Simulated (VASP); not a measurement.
Here is a VASP 6.6.1 calculation.

The input POSCAR:

```
SiC
1.0
    2.9234338163      0.0000000000      0.0000000000
   -1.4617169081      2.5317679512      0.0000000000
    0.0000000000      0.0000000000      4.7987321827
Si C
2 2
Direct
    0.3333333333      0.6666666667      0.4996982067
    0.6666666667      0.3333333333      0.9996982067
    0.3333333333      0.6666666667      0.8753017933
    0.6666666667      0.3333333333      0.3753017933
```

The input INCAR.step1:

```
  PREC = Accurate
  ENCUT = 520
  EDIFF = 1E-5
  ISMEAR = 0
  SIGMA = 0.01
  LREAL = F
  LASPH = T
  NELM = 80
  ALGO = Normal
  ISIF = 2
  LWAVE = T
  LCHARG = F
  GGA = PE
  NBANDS = 16
```

The input INCAR.step2:

```
  PREC = Accurate
  ENCUT = 520
  EDIFF = 1E-6
  ISMEAR = 0
  SIGMA = 0.01
  LREAL = F
  LASPH = T
  NELM = 80
  ALGO = Normal
  ISIF = 2
  LWAVE = F
  LCHARG = F
  GGA = PE
  LHFCALC = T
  HFSCREEN = 0.2079
  PRECFOCK = Normal
  ISTART = 1
  NBANDS = 16
```

File KPOINTS:

```
regular mesh
0
Gamma
  6 6 4
```

Potentials or basis: VASP PAW PBE potentials, release 64 (Si, C).

Launch:

```sh
$ cat potpaw_PBE.64/Si/POTCAR potpaw_PBE.64/C/POTCAR > POTCAR
$ cp INCAR.step1 INCAR
$ mpirun -np 1 vasp_std > vasp.out
$ cp INCAR.step2 INCAR
$ mpirun -np 1 vasp_std > vasp.out
```

Estimate the band gap on the k mesh.

2.90 eV (least direct gap 5.43 eV).

Predict the largest force.

0.020 eV/Å.

Forces on the atoms (eV/Å):
```
Si   0.000  0.000 -0.020
Si   0.000  0.000 -0.020
C    0.000  0.000  0.020
C    0.000  0.000  0.020
```

Caveat: the cell differs from its parent crystal (strain -4.9%); the PAW data sets were made with another functional, which shifts forces and pressure a little. A k mesh can miss the band edges.

The HSE06 single point behind this (4 atoms in its input) took 16 min of wall time on one MPI rank of Intel Xeon Platinum 8488C (Sapphire Rapids). The host was shared with other jobs.
